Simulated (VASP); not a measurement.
# AlFe: single point with RPBE+D3(BJ)

The system is AlFe.

```
Fe Al
1.0
     2.74936    0.00000    0.00000
     0.00000    2.74936    0.00000
     0.00000    0.00000    2.74936
Fe Al
1 1
Direct
  0.50000 0.50000 0.50000
  0.00000 0.00000 0.00000
```

- Program: VASP 6.6.1
- Task: single point
- Functional: RPBE
- Dispersion: D3(BJ)
- Potentials or basis: VASP PAW PBE potentials, release 64 (Fe, Al)
- Cutoff: 520 eV
- k mesh: 9 × 9 × 9
- Occupations: fermi-dirac, width 0.05 eV
- Spin: collinear spin, ferromagnetic start
- Starting moments: [3.0, 0.0] μB

* Pressure: -0.2 GPa
* Net moment: 0.50 μB per cell
* Site moments: Fe +0.53; Al -0.02 μB
* Valence electrons inside the program's atomic spheres: Fe 7.72; Al 0.93
* Dispersion energy per atom: -2.421 eV

Levels at points of the mesh, in eV from the Fermi level:
Spin up:
```
           k point  band 4  band 5  band 6  band 7  band 8  band 9
(0.00, 0.00, 0.00)   -0.17   -0.17   -0.17    7.34    7.34    7.34
```
Spin down:
```
           k point  band 3  band 4  band 5  band 6  band 7  band 8
(0.00, 0.00, 0.00)   -2.63    0.49    0.49    0.49    7.37    7.37
```

It took 18 s on 1 thread of Intel Xeon 8481C, on a shared host, peak memory 0.15 GiB.

Caveat: the dispersion term is far too large for a dense solid, which distorts pressure and volume; the PAW data sets were made with another functional, which shifts forces and pressure a little.
